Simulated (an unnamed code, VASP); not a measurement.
# Two plane-wave programs on BP

```
B P
1.0
     3.20154    0.00000    0.00000
    -1.60077    2.77261    0.00000
     0.00000    0.00000   21.80000
B P
1 1
Direct
  0.33333 0.66667 0.65196
  0.00000 0.00000 0.65128
```

Alike in both runs: task single point; functional PBEsol; k mesh 12 × 12 × 1; occupations gaussian, width 0.04 eV; no spin polarisation.

|  | VASP | unnamed code |
| --- | --- | --- |
| version | VASP 6.6.1 | unnamed code |
| potentials or method | VASP PAW PBE potentials, release 64 (B, P), cutoff 420 eV | scalar-relativistic, plane waves, PAW |
| valence electrons in the cell | 8 | 8 |

|  | VASP | unnamed code | unnamed code less VASP |
| --- | --- | --- | --- |
| gap on the k mesh at the Fermi level (eV) | 0.87 | 0.86 | -0.013 |
| least direct gap on the mesh (eV) | 0.87 | 0.86 | -0.013 |
| rms of the force components (eV/Å) | 0.023 | 0.023 | +0.0002 |

VASP's potentials were made for PBE, not for PBEsol, and the unnamed code warns of the same on its side. Atom by atom the forces differ by 0.000 eV/Å (rms over components). The unnamed code's warnings: xc potential rough in thin density.

Time and hardware:

|  | VASP | unnamed code |
| --- | --- | --- |
| wall time | not given | 1.4 s |
| run on | 1 core | 2 threads |
| processor | AMD EPYC 7R13 (Zen 3) | Intel Xeon 6975P-C (Granite Rapids) |
| launch command | `mpirun -np 1 vasp_std > vasp.out` | `dft run input.yaml --threads 2 --pin off --max-ram 5120MiB --backend cpu --events-out ev --progress --plain --runs-dir out` |

Each run was timed once on a host shared with other jobs, which can slow it. A time includes anything else that the run computed. The unnamed code was a development build.
